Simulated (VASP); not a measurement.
Set up this calculation in VASP 6.6.1, as the native input.

```yaml
Task: single point
Functional: PBEsol
Potentials_or_basis: VASP PAW PBE potentials, release 64 (W_sv, Se)
Cutoff: 500 eV
k_mesh: 9 × 9 × 2
Occupations: gaussian, width 0.02 eV
Spin: no spin polarisation
Dipole_correction: no
Further_INCAR_settings: ALGO = Normal; EDIFF = 1e-06; NBANDS = 35
```

The structure of WSe2 lies in POSCAR:

```
WSe2
1.0
    3.2710889287      0.0000000000      0.0000000000
   -1.6355444644      2.8328461103      0.0000000000
    0.0000000000      0.0000000000     13.2262300628
W Se
2 4
Direct
    0.3333333333      0.6666666667      0.2500000000
    0.6666666667      0.3333333333      0.7500000000
    0.3333333333      0.6666666667      0.6234162506
    0.6666666667      0.3333333333      0.1234162506
    0.3333333333      0.6666666667      0.8765837494
    0.6666666667      0.3333333333      0.3765837494
```

These files were run (other wordings do the same):

INCAR

```
ALGO     = Normal         # electronic algorithm
EDIFF    = 1E-6           # SCF threshold, eV
ENCUT    = 500            # plane-wave cutoff, eV
GGA      = PS             # functional
GGA_COMPAT= F            
ISIF     = 2              # what is computed and relaxed
ISMEAR   = 0              # smearing method
LASPH    = T              # aspherical terms in the spheres
LCHARG   = F              # write CHGCAR
LREAL    = F              # projectors in reciprocal space
LWAVE    = F              # write WAVECAR
NBANDS   = 35             # bands
NELM     = 120            # most SCF steps
PREC     = Accurate       # precision mode
SIGMA    = 0.02           # smearing width, eV
```

KPOINTS

```
k-points
0
Gamma
  9 9 2
```

Potentials or basis: VASP PAW PBE potentials, release 64 (W_sv, Se).

Launch:

```bash
$ cat potpaw_PBE.64/W_sv/POTCAR potpaw_PBE.64/Se/POTCAR > POTCAR
$ mpirun -np 1 vasp_std > vasp.out
```

It gave:

| Property | Result |
| --- | --- |
| Pressure | 0.4 GPa |
| Largest force | 0.061 eV/Å |
| Band gap on the k mesh | 1.14 eV (least direct gap 1.59 eV) |

Caveat: the PAW data sets were made with another functional, which shifts forces and pressure a little; spin-orbit coupling is left out, which moves the levels of the heavy elements; this functional lacks dispersion, which binds layers or chains, so the pressure and a relaxed spacing across them are unreliable.

Run time: 100 s on 1 thread of Intel Xeon 8481C, with other jobs on the host, peak memory 0.27 GiB.
